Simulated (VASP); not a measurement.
**Ag: single point with PBEsol**

Ag:

```
Ag
1.0
     2.05763    2.05763    0.00000
    -2.05763    2.05763    0.00000
     0.00000    0.00000    4.01795
Ag
2
Direct
  0.00000 0.00000 0.00000
  0.50000 0.50000 0.50000
```

This cell differs from its parent crystal: biaxial strain in the a-b plane: +1.5 %.

```json
{
  "Program": "VASP 6.6.1",
  "Task": "single point",
  "Functional": "PBEsol",
  "Potentials or basis": "VASP PAW PBE potentials, release 64 (Ag)",
  "Cutoff": "520 eV",
  "k mesh": "18 × 18 × 14",
  "Occupations": "gaussian, width 0.1 eV",
  "Spin": "no spin polarisation"
}
```

* Pressure: -2.6 GPa
* Band gap on the k mesh: zero (bands 11 and 12 overlap by 9.33 eV)

Stress tensor (GPa, compression positive):
```
-2.84  0.00  0.00
 0.00 -2.84  0.00
 0.00  0.00 -2.22
```

Levels at points of the mesh, in eV from the Fermi level:
| k point | band 7 | band 8 | band 9 | band 10 | band 11 | band 12 | band 13 | band 14 | band 15 | band 16 |
| --- | --- | --- | --- | --- | --- | --- | --- | --- | --- | --- |
| (0.00, 0.00, 0.00) | -3.83 | -3.67 | -2.98 | -2.73 | -2.73 | 1.80 | 7.11 | 10.31 | 10.31 | 15.98 |
| (0.50, 0.00, 0.00) | -4.15 | -4.15 | -3.77 | -3.77 | -0.67 | -0.67 | 9.45 | 9.45 | 9.58 | 9.58 |
| (0.50, 0.50, 0.00) | -2.80 | -2.80 | -2.69 | -2.69 | 1.38 | 1.38 | 6.52 | 6.52 | 10.72 | 10.72 |
| (0.00, 0.00, 0.50) | -3.95 | -3.95 | -3.73 | -3.73 | -3.42 | -3.42 | 14.46 | 14.46 | 14.46 | 14.46 |
| (0.50, 0.00, 0.50) | -2.98 | -2.98 | -2.91 | -2.91 | -0.48 | -0.48 | 3.58 | 3.58 | 15.17 | 15.17 |
| (0.50, 0.50, 0.50) | -3.74 | -3.74 | -2.79 | -2.79 | 5.91 | 5.91 | 5.91 | 5.91 | 6.79 | 6.79 |

Wall time 56 s on 1 thread of Intel(R) Xeon(R) 6975P-C (Granite Rapids) (shared host), peak memory 0.32 GiB.

Caveat: the cell differs from its parent crystal (biaxial strain in the a-b plane: +1.5 %); the PAW data sets were made with another functional, which shifts forces and pressure a little.
